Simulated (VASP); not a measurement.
# InP (F-43m) in VASP: further runs

InP is run at these levels: LDA; tasks: relaxation of cell and atoms, single point.

All numbers are computed with VASP 6.6.1; they aren't measurements. Logs are shortened: lines on timing, memory, paths and dates and some standing lists are left out, and cuts for length are marked.

### 1 The cell of the first run

The structure is cubic, space group F-43m (No. 216). Conventional cell: a = 5.827 Å, b = 5.827 Å, c = 5.827 Å, α = 90.00°, β = 90.00°, γ = 90.00°. Within 3.3 Å of In (site symmetry -43m) lie 4 P at 2.52 Å. Within 3.3 Å of P (site symmetry -43m) lie 4 In at 2.52 Å.

### 2 Relaxation of cell and atoms, LDA, target pressure -1 GPa, at which the enthalpy is minimised

INCAR

```
SYSTEM = InP
  PREC = Accurate
  ENCUT = 500
  EDIFF = 1E-7
  ISMEAR = 0
  SIGMA = 0.01
  LREAL = .False.
  LASPH = .True.
  NELM = 120
  ALGO = Normal
  ISIF = 3
  LWAVE = .False.
  LCHARG = .False.
  GGA = CA
  IBRION = 2
  NSW = 80
  EDIFFG = -0.001
  PSTRESS = -10.0
  GGA_COMPAT = .False.
  NELMIN = 4
```

KPOINTS

```
Automatic mesh
0
Gamma
  10 10 10
  0 0 0
```

POSCAR

```
InP
1.0
    0.0000000000      2.9135471699      2.9135471699
    2.9135471699      0.0000000000      2.9135471699
    2.9135471699      2.9135471699      0.0000000000
In P
1 1
Direct
    0.0000000000      0.0000000000      0.0000000000
    0.7500000000      0.7500000000      0.7500000000
```

Potentials or basis: VASP PAW LDA potentials, release 64 (In_d, P).

The run is started by

```console
$ cat potpaw_LDA.64/In_d/POTCAR potpaw_LDA.64/P/POTCAR > POTCAR
$ mpirun -np 1 vasp_std > vasp.out
```

OUTCAR:

```text
SYSTEM = InP
   PREC = Accurate
   ENCUT = 500
   EDIFF = 1E-7
   ISMEAR = 0
   LREAL = .False.
   LASPH = .True.
   NELM = 120
   ISIF = 3
   GGA = CA
   IBRION = 2
   NSW = 80
   EDIFFG = -0.001
   PSTRESS = -10.0
   NELMIN = 4

 ion  position               nearest neighbor table
   1  0.000  0.000  0.000-   2 2.52   2 2.52   2 2.52   2 2.52
   2  0.750  0.750  0.750-   1 2.52   1 2.52   1 2.52   1 2.52

  LATTYP: Found a face centered cubic cell.
 ALAT       =     5.8270943398

  Lattice vectors:

 A1 = (   0.0000000000,   2.9135471699,   2.9135471699)
 A2 = (   2.9135471699,   0.0000000000,   2.9135471699)
 A3 = (   2.9135471699,   2.9135471699,   0.0000000000)

Analysis of symmetry for initial positions (statically):
=====================================================================
 Subroutine PRICEL returns:
 Original cell was already a primitive cell.

 Routine SETGRP: Setting up the symmetry group for a
 face centered cubic supercell.

 Subroutine GETGRP returns: Found 24 space group operations
 (whereof 24 operations were pure point group operations)
 out of a pool of 48 trial point group operations.

The static configuration has the point symmetry T_d .

Analysis of symmetry for dynamics (positions and initial velocities):
=====================================================================
 Subroutine PRICEL returns:
 Original cell was already a primitive cell.

 Routine SETGRP: Setting up the symmetry group for a
 face centered cubic supercell.

 Subroutine GETGRP returns: Found 24 space group operations
 (whereof 24 operations were pure point group operations)
 out of a pool of 48 trial point group operations.

The dynamic configuration has the point symmetry T_d .

 Subroutine INISYM returns: Found 24 space group operations
 (whereof 24 operations are pure point group operations),
 and found     1 'primitive' translations

----------------------------------------------------------------------------------------

                                     Primitive cell

  volume of cell :      49.4648

  direct lattice vectors                    reciprocal lattice vectors
     0.000000000  2.913547170  2.913547170    -0.171612118  0.171612118  0.171612118
     2.913547170  0.000000000  2.913547170     0.171612118 -0.171612118  0.171612118
     2.913547170  2.913547170  0.000000000     0.171612118  0.171612118 -0.171612118

  length of vectors
     4.120377922  4.120377922  4.120377922     0.297240907  0.297240907  0.297240907

  position of ions in fractional coordinates (direct lattice)
     0.000000000  0.000000000  0.000000000
     0.750000000  0.750000000  0.750000000

  ion indices of the primitive-cell ions
   primitive index   ion index
                 1           1
                 2           2

----------------------------------------------------------------------------------------

 KPOINTS: Automatic mesh

Automatic generation of k-mesh.
 Grid dimensions read from file:
 generate k-points for:   10   10   10

 Generating k-lattice:

  Cartesian coordinates                     Fractional coordinates (reciprocal lattice)
    -0.017161212  0.017161212  0.017161212     0.100000000  0.000000000  0.000000000
     0.017161212 -0.017161212  0.017161212     0.000000000  0.100000000  0.000000000
     0.017161212  0.017161212 -0.017161212     0.000000000  0.000000000  0.100000000

  Length of vectors
     0.029724091  0.029724091  0.029724091

  Shift w.r.t. Gamma in fractional coordinates (k-lattice)
     0.000000000  0.000000000  0.000000000

 Subroutine IBZKPT returns following result:
 ===========================================

 Found     47 irreducible k-points:

 Following reciprocal coordinates:
            Coordinates               Weight
  0.000000  0.000000  0.000000      1.000000
  0.100000  0.000000  0.000000      8.000000
  0.200000  0.000000  0.000000      8.000000
  0.300000  0.000000  0.000000      8.000000
  0.400000  0.000000  0.000000      8.000000
  0.500000  0.000000  0.000000      4.000000
[... 16 lines left out ...]
  0.300000  0.300000  0.000000      6.000000
  0.400000  0.300000  0.000000     24.000000
 [... further k-points ...]
   k-points           NKPTS =     47   k-points in BZ     NKDIM =     47   number of bands    NBANDS=     13
   number of dos      NEDOS =    301   number of ions     NIONS =      2
   total plane-waves  NPLWV =  27000
   dimension x,y,z NGX =    30 NGY =   30 NGZ =   30
   dimension x,y,z NGXF=    60 NGYF=   60 NGZF=   60
   ions per type =               1   1
   NGX,Y,Z   is equivalent  to a cutoff of  12.10, 12.10, 12.10 a.u.
   NGXF,Y,Z  is equivalent  to a cutoff of  24.21, 24.21, 24.21 a.u.
 SYSTEM =  InP
   PREC   = accura    normal or accurate (medium, high low for compatibility)
   ISTART =      0    job   : 0-new  1-cont  2-samecut
   ICHARG =      2    charge: 1-file 2-atom 10-const
   ISPIN  =      1    spin polarized calculation?
   LNONCOLLINEAR =      F non collinear calculations
   LSORBIT =      F    spin-orbit coupling
   LASPH  =      T    aspherical Exc in radial PAW
   ENCUT  =  500.0 eV  36.75 Ry    6.06 a.u.   7.51  7.51  7.51*2*pi/ulx,y,z
   NELM   =    120;   NELMIN=  4; NELMDL= -5     # of ELM steps
   EDIFF  = 0.1E-06   stopping-criterion for ELM
   LREAL  =      F    real-space projection
   EDIFFG = -.1E-02   stopping-criterion for IOM
   NSW    =     80    number of steps for IOM
   IBRION =      2    ionic relax: 0-MD 1-quasi-New 2-CG
   NFREE  =      1    steps in history (QN), initial steepest desc. (CG)
   ISIF   =      3    stress and relaxation
   ISYM   =      2    0-nonsym 1-usesym 2-fastsym
   POTIM  = 0.5000    time-step for ionic-motion
   TEBEG  =    0.0;   TEEND  =   0.0 temperature during run
   PSTRESS=  -10.0 pullay stress
   NELECT =      18.0000    total number of electrons
   NUPDOWN=      -1.0000    fix difference up-down
   EMIN   =  10.00;   EMAX   =-10.00  energy-range for DOS
   EFERMI =   0.00;   METHOD = LEGACY
   ISMEAR =     0;   SIGMA  =   0.01  broadening in eV -4-tet -1-fermi 0-gaus
   EFERMI_NEDOS =   21; number of points for ismear=-14 and -15
   IALGO  =     38    algorithm
   IMIX   =      4    mixing-type and parameters
     AMIX     =   0.40;   BMIX     =  1.00
     AMIX_MAG =   1.60;   BMIX_MAG =  1.00
  volume/ion in A,a.u.               =      24.73       166.90
  Fermi-wavevector in a.u.,A,eV,Ry     =   1.168782  2.208678 18.586266  1.366052
  Thomas-Fermi vector in A             =   2.305264
   LORBIT       =      0    0 simple, 1 ext, 2 COOP (PROOUT), +10 PAW based schemes
   GGA     = CA    functional components
   LHFCALC =     F    Hartree Fock is set to
   AEXX    =    0.0000 exact exchange contribution
   IVDW    =     0    specifies the selected vdW correction
   LEPSILON=     F    determine dielectric tensor
   LRPA    =     F    only Hartree local field effects (RPA)
 conjugate gradient relaxation of ions
 non-spin polarized calculation
 Gauss-broadening in eV      SIGMA  =   0.01
  energy-cutoff  :      500.00
  volume of cell :       49.46
 maximum number of plane-waves:      1279
   NGX = 15   NGY = 15   NGZ = 15

--------------------------------------- Ionic step        1  -------------------------------------------

 number of electron      18.0000011 magnetization

 Free energy of the ion-electron system (eV)
  ---------------------------------------------------
  ext. energy  EPLUGINS =         0.00000000
  ---------------------------------------------------
  free energy    TOTEN  =        -9.67415718 eV

  energy without entropy =       -9.67415718  energy(sigma->0) =       -9.67415718

------------------------ aborting loop because EDIFF is reached ----------------------------------------

  FORCE on cell =-STRESS in cart. coord.  units (eV):
  Direction    XX          YY          ZZ          XY          YZ          ZX
  --------------------------------------------------------------------------------------
  -------------------------------------------------------------------------------------
  Total        0.0029477      0.0029477      0.0029477      0.0000000      0.0000000      0.0000000
  in kB        0.0954763      0.0954763      0.0954763      0.0000000      0.0000000      0.0000000
  external PRESSURE =      10.0954763 kB  Pullay stress =     -10.0000000 kB

 VOLUME and BASIS-vectors are now :
 -----------------------------------------------------------------------------
  energy-cutoff  :      500.00
  volume of cell :       49.46
      direct lattice vectors                 reciprocal lattice vectors
     0.000000000  2.913547170  2.913547170    -0.171612118  0.171612118  0.171612118
     2.913547170  0.000000000  2.913547170     0.171612118 -0.171612118  0.171612118
     2.913547170  2.913547170  0.000000000     0.171612118  0.171612118 -0.171612118
[... 46 lines left out ...]
  FREE ENERGIE OF THE ION-ELECTRON SYSTEM (eV)
  ---------------------------------------------------
  free  energy   TOTEN  =        -9.6688859946 eV

  energy  without entropy=       -9.6688859946  energy(sigma->0) =       -9.66888599

  enthalpy is  TOTEN    =        -9.9846366552 eV   P V=       -0.3157506607

--------------------------------------- Ionic step        3  -------------------------------------------

 number of electron      18.0000010 magnetization

 Free energy of the ion-electron system (eV)
  ---------------------------------------------------
  ext. energy  EPLUGINS =         0.00000000
  ---------------------------------------------------
  free energy    TOTEN  =        -9.67184268 eV

  energy without entropy =       -9.67184268  energy(sigma->0) =       -9.67184268

 E-fermi :   5.1084     XC(G=0):  -9.6215

 val. band max:        5.0349038374   @ k =   0.0000   0.0000   0.0000
 cond. band min:       5.5592161688   @ k =   0.0000   0.0000   0.0000
 fundamental gap:      0.5243123314
 Fermi energy:         5.1084287516

 k-point     1 :       0.0000    0.0000    0.0000
  band No.  band energies     occupation
      1      -9.1559      2.00000
      2      -9.1559      2.00000
      3      -9.1559      2.00000
      4      -8.9997      2.00000
      5      -8.9997      2.00000
      6      -6.5270      2.00000
      7       5.0349      2.00000
      8       5.0349      2.00000
      9       5.0349      2.00000
     10       5.5592      0.00000
     11       8.9990      0.00000
     12       8.9990      0.00000
     13       8.9990      0.00000

 k-point     2 :       0.1000    0.0000    0.0000
  band No.  band energies     occupation
      1      -9.1685      2.00000
      2      -9.1509      2.00000
      3      -9.1509      2.00000
      4      -8.9997      2.00000
      5      -8.9997      2.00000
      6      -6.4108      2.00000
      7       3.8148      2.00000
      8       4.9066      2.00000
      9       4.9066      2.00000
     10       6.3938      0.00000
     11       9.0602      0.00000
[... 339 lines left out ...]
 k-point    24 :       0.4000    0.3000    0.0000
  band No.  band energies     occupation
      1      -9.3062      2.00000
      2      -9.0778      2.00000
      3      -9.0743      2.00000
      4      -9.0364      2.00000
      5      -8.9724      2.00000
      6      -4.8275      2.00000
      7       0.2084      2.00000
      8       2.7948      2.00000
      9       3.0721      2.00000
     10       7.1318      0.00000
     11       7.9455      0.00000
     12      11.7556      0.00000
     13      12.4350      0.00000

 [... further k-points ...]

------------------------ aborting loop because EDIFF is reached ----------------------------------------

  FORCE on cell =-STRESS in cart. coord.  units (eV):
  Direction    XX          YY          ZZ          XY          YZ          ZX
  --------------------------------------------------------------------------------------
  -------------------------------------------------------------------------------------
  Total       -0.3138859     -0.3138859     -0.3138859     -0.0000000      0.0000000     -0.0000000
  in kB      -10.0158473    -10.0158473    -10.0158473     -0.0000000      0.0000000     -0.0000000
  external PRESSURE =      -0.0158473 kB  Pullay stress =     -10.0000000 kB

 VOLUME and BASIS-vectors are now :
 -----------------------------------------------------------------------------
  energy-cutoff  :      500.00
  volume of cell :       50.21
      direct lattice vectors                 reciprocal lattice vectors
     0.000000000  2.928115575  2.928115575    -0.170758287  0.170758287  0.170758287
     2.928115575  0.000000000  2.928115575     0.170758287 -0.170758287  0.170758287
     2.928115575  2.928115575 -0.000000000     0.170758287  0.170758287 -0.170758287

 POSITION                                       TOTAL-FORCE (eV/Angst)
 -----------------------------------------------------------------------------------
      0.00000      0.00000      0.00000        -0.000000     -0.000000     -0.000000
      4.39217      4.39217      4.39217         0.000000      0.000000      0.000000
 -----------------------------------------------------------------------------------
    total drift:                               -0.000000     -0.000000     -0.000000

  FREE ENERGIE OF THE ION-ELECTRON SYSTEM (eV)
  ---------------------------------------------------
  free  energy   TOTEN  =        -9.6718426838 eV

  energy  without entropy=       -9.6718426838  energy(sigma->0) =       -9.67184268

  enthalpy is  TOTEN    =        -9.9852319065 eV   P V=       -0.3133892227

 reached required accuracy - stopping structural energy minimisation
```

It took 48 s on 1 thread of Intel Xeon (Emerald Rapids), shared host; peak memory 0.17 GiB.

Results:

- Free energy: -9.6718 eV
- Relaxed volume: 25.11 Å³/atom
- Relaxed cell: a = 4.141 Å, b = 4.141 Å, c = 4.141 Å, α = 60.00°, β = 60.00°, γ = 60.00°
- Space group after relaxing (to 0.1 Å): F-43m (No. 216)
- Energy change on relaxing (the run minimises the enthalpy): +1.2 meV/atom
- Ionic steps: 3
- Pressure after relaxing: -1.0 GPa
- Band gap on the k mesh: 0.52 eV

Step by step:
```tsv
step	energy change (eV)	largest force (eV/Å)	pressure (GPa)	volume (Å³)
1	0.0000	0.0000	0.01	49.46
2	0.0053	0.0000	-1.51	50.59
3	0.0023	0.0000	-1.00	50.21
```

Final structure:
```cif
data_structure
_symmetry_space_group_name_H-M 'P 1'
_symmetry_Int_Tables_number 1
_cell_length_a 4.1410
_cell_length_b 4.1410
_cell_length_c 4.1410
_cell_angle_alpha 60.000
_cell_angle_beta 60.000
_cell_angle_gamma 60.000
_cell_volume 50.21
loop_
_atom_site_label
_atom_site_type_symbol
_atom_site_fract_x
_atom_site_fract_y
_atom_site_fract_z
_atom_site_occupancy
In1 In 0.00000 0.00000 0.00000 1
P1 P 0.75000 0.75000 0.75000 1
```

Levels at points of the mesh, in eV from the valence-band top:
```tsv
k point	band 6	band 7	band 8	band 9	band 10	band 11	band 12	band 13
(0.00, 0.00, 0.00)	-11.56	0.00	0.00	0.00	0.52	3.96	3.96	3.96
(0.50, 0.00, 0.00)	-9.80	-5.84	-0.99	-0.99	1.33	4.70	4.70	6.90
(0.50, 0.50, 0.00)	-9.13	-5.87	-2.37	-2.37	1.59	2.13	9.01	9.45
```

Caveat: the cell is relaxed towards a set pressure, so the run minimises the enthalpy, not the energy; semilocal functionals underestimate gaps, and a narrow one can read as zero; spin-orbit coupling is left out, which moves the levels of the heavy elements.

### 3 Single point, LDA

This run uses another cell than the first one, of 25.17 Å³/atom.

INCAR

```
PREC = Accurate ; ENCUT = 500
EDIFF = 1E-6 ; ISMEAR = 0
SIGMA = 0.1 ; LREAL = F
LASPH = T ; NELM = 120
ALGO = Normal ; ISIF = 2
LWAVE = F ; LCHARG = F
GGA = CA ; NBANDS = 16
GGA_COMPAT = F
```

KPOINTS

```
regular mesh
0
Gamma
  6 6 6
```

POSCAR

```
InP
1.0
    0.0000000000      2.9305000000      2.9305000000
    2.9305000000      0.0000000000      2.9305000000
    2.9305000000      2.9305000000      0.0000000000
In P
1 1
Direct
    0.0000000000      0.0000000000      0.0000000000
    0.2500000000      0.2500000000      0.2500000000
```

Potentials or basis: VASP PAW LDA potentials, release 64 (In_d, P).

The run is started by

```console
$ cat potpaw_LDA.64/In_d/POTCAR potpaw_LDA.64/P/POTCAR > POTCAR
$ mpirun -np 1 vasp_std > vasp.out
```

Run time: 13 s. Hardware: 1 thread of AMD EPYC (Zen 3), shared host; peak memory 0.12 GiB.

It converged, with:

```
Free energy            : -9.6568 eV
Pressure               : -1.2 GPa
Band gap on the k mesh : 0.51 eV
```

Levels at points of the mesh, in eV from the valence-band top:
```
           k point  band 6  band 7  band 8  band 9  band 10  band 11  band 12  band 13
(0.00, 0.00, 0.00)  -11.55    0.00    0.00    0.00     0.51     3.96     3.96     3.96
(0.50, 0.00, 0.00)   -9.79   -5.83   -0.99   -0.99     1.32     4.70     4.70     6.89
(0.50, 0.50, 0.00)   -9.12   -5.86   -2.36   -2.36     1.59     2.12     8.99     9.43
```

Caveat: semilocal functionals underestimate gaps, and a narrow one can read as zero; spin-orbit coupling is left out, which moves the levels of the heavy elements.

### 4 Relaxation of cell and atoms, LDA

INCAR

```
SYSTEM = InP
PREC = Accurate ; ENCUT = 500
EDIFF = 1E-7 ; ISMEAR = 0
SIGMA = 0.01 ; LREAL = .FALSE.
LASPH = .TRUE. ; NELM = 120
ALGO = Normal ; ISIF = 3
LWAVE = .FALSE. ; LCHARG = .FALSE.
GGA = CA ; IBRION = 2
NSW = 80 ; EDIFFG = -0.001
GGA_COMPAT = .FALSE. ; NELMIN = 4
```

KPOINTS

```
Automatic mesh
0
G
  10 10 10
  0 0 0
```

POSCAR

```
InP
1.0
    0.0000000000      2.9135471824      2.9135471824
    2.9135471824      0.0000000000      2.9135471824
    2.9135471824      2.9135471824      0.0000000000
In P
1 1
Direct
    0.0000000000      0.0000000000      0.0000000000
    0.7500000000      0.7500000000      0.7500000000
```

The run is started by

```console
$ cat potpaw_LDA.64/In_d/POTCAR potpaw_LDA.64/P/POTCAR > POTCAR
$ mpirun -np 1 vasp_std > vasp.out
```

Run time: 90 s. Hardware: 1 thread of Intel Xeon 8481C, shared host; peak memory 0.16 GiB.

Results (log left out):

```
Free energy                           : -9.6742 eV
Relaxed volume                        : 24.74 Å³/atom
Relaxed cell                          : a = 4.121 Å, b = 4.121 Å, c = 4.121 Å, α = 60.00°, β = 60.00°, γ = 60.00°
Space group after relaxing (to 0.1 Å) : F-43m (No. 216)
Energy gained by relaxing             : 0.0 meV/atom
Ionic steps                           : 6
Pressure after relaxing               : 0.0 GPa
Band gap on the k mesh                : 0.60 eV
```

Final structure:
```yaml
crystal:
  lattice:
    - [0.00000, 2.91393, 2.91393]
    - [2.91393, 0.00000, 2.91393]
    - [2.91393, 2.91393, 0.00000]
  atoms:
    - { symbol: In, position: [0.00000, 0.00000, 0.00000] }
    - { symbol: P, position: [0.75000, 0.75000, 0.75000] }
```

Levels at points of the mesh, in eV from the valence-band top:
```csv
k point,band 6,band 7,band 8,band 9,band 10,band 11,band 12,band 13
"(0.00, 0.00, 0.00)",-11.66,0.00,0.00,0.00,0.60,3.96,3.96,3.96
"(0.50, 0.00, 0.00)",-9.85,-5.92,-1.02,-1.02,1.37,4.71,4.71,6.93
"(0.50, 0.50, 0.00)",-9.16,-5.93,-2.42,-2.42,1.57,2.12,9.10,9.55
```

Caveat: semilocal functionals underestimate gaps, and a narrow one can read as zero; spin-orbit coupling is left out, which moves the levels of the heavy elements.

[end of part 1 of 2]
